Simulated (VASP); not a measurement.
A run of VASP 6.6.1 is set up as follows.

POSCAR

```
InGaP2
1.0
    4.0440880956      0.0000000000      0.0000000000
    0.0000000000      4.0440880956      0.0000000000
    0.0000000000      0.0000000000      5.7596399975
Ga P In
1 2 1
Direct
    0.0000000000      0.0000000000      0.0000000000
    0.0000000000      0.5000000000      0.2291933904
    0.5000000000      0.0000000000      0.7708066096
    0.5000000000      0.5000000000      0.5000000000
```

Contents of INCAR.step1:

```
SYSTEM = InGaP2
  ALGO = Normal
  EDIFF = 1E-4
  ENCUT = 600
  GGA = PE
  ISMEAR = -1
  LASPH = .True.
  LCHARG = .False.
  LREAL = .False.
  LWAVE = .True.
  NELM = 100
  PREC = Accurate
  SIGMA = 0.02
```

Contents of INCAR.step2:

```
SYSTEM = InGaP2
  ALGO = Normal
  EDIFF = 1E-6
  EDIFFG = -0.005
  ENCUT = 600
  IBRION = 2
  ISIF = 3
  ISMEAR = -1
  ISTART = 1
  LASPH = .True.
  LCHARG = .False.
  LMIXTAU = .True.
  LREAL = .False.
  LWAVE = .False.
  METAGGA = R2SCAN
  NELM = 100
  NSW = 80
  PREC = Accurate
  SIGMA = 0.02
```

KPOINTS

```
k-points
0
Gamma
  6 6 4
  0 0 0
```

Potentials or basis: VASP PAW PBE potentials, release 64 (Ga_d, P, In_d).

Launch:

```bash
$ cat potpaw_PBE.64/Ga_d/POTCAR potpaw_PBE.64/P/POTCAR potpaw_PBE.64/In_d/POTCAR > POTCAR
$ cp INCAR.step1 INCAR
$ mpirun -np 1 vasp_std > vasp.out
$ cp INCAR.step2 INCAR
$ mpirun -np 1 vasp_std > vasp.out
```

Question: What does it give for the space group after relaxing (to 0.05 Å)?

Answer: P-4m2 (No. 115).

Question: Estimate the relaxed volume.

Answer: 22.88 Å³/atom.

Question: Estimate the relaxed cell.

Answer: a = 4.004 Å, b = 4.004 Å, c = 5.708 Å, α = 90.00°, β = 90.00°, γ = 90.00°.

Question: Predict the band gap on the k mesh.

Answer: 1.36 eV, direct.

Step by step:
```
step  energy change (eV)  largest force (eV/Å)  pressure (GPa)  volume (Å³)
   1              0.0000                0.0034           -2.09        94.20
   2             -0.0129                0.0494            1.27        90.07
   3             -0.0184                0.0329            0.01        91.48
   4             -0.0184                0.0323           -0.01        91.53
   5             -0.0184                0.0134           -0.01        91.53
   6             -0.0184                0.0019           -0.03        91.52
   7             -0.0184                0.0173           -0.01        91.52
   8             -0.0185                0.0029           -0.02        91.52
```

Caveat: the PAW data sets were made with another functional, which shifts forces and pressure a little; spin-orbit coupling is left out, which moves the levels of the heavy elements. r2SCAN opens gaps a little over a GGA but as a rule still falls short of measured ones.

Time and hardware: the r2SCAN cell relaxation behind this (4 atoms in its input) needed 8.2 min (wall time) on one MPI rank of Intel Xeon Platinum 8488C (Sapphire Rapids). The host was shared with other jobs.
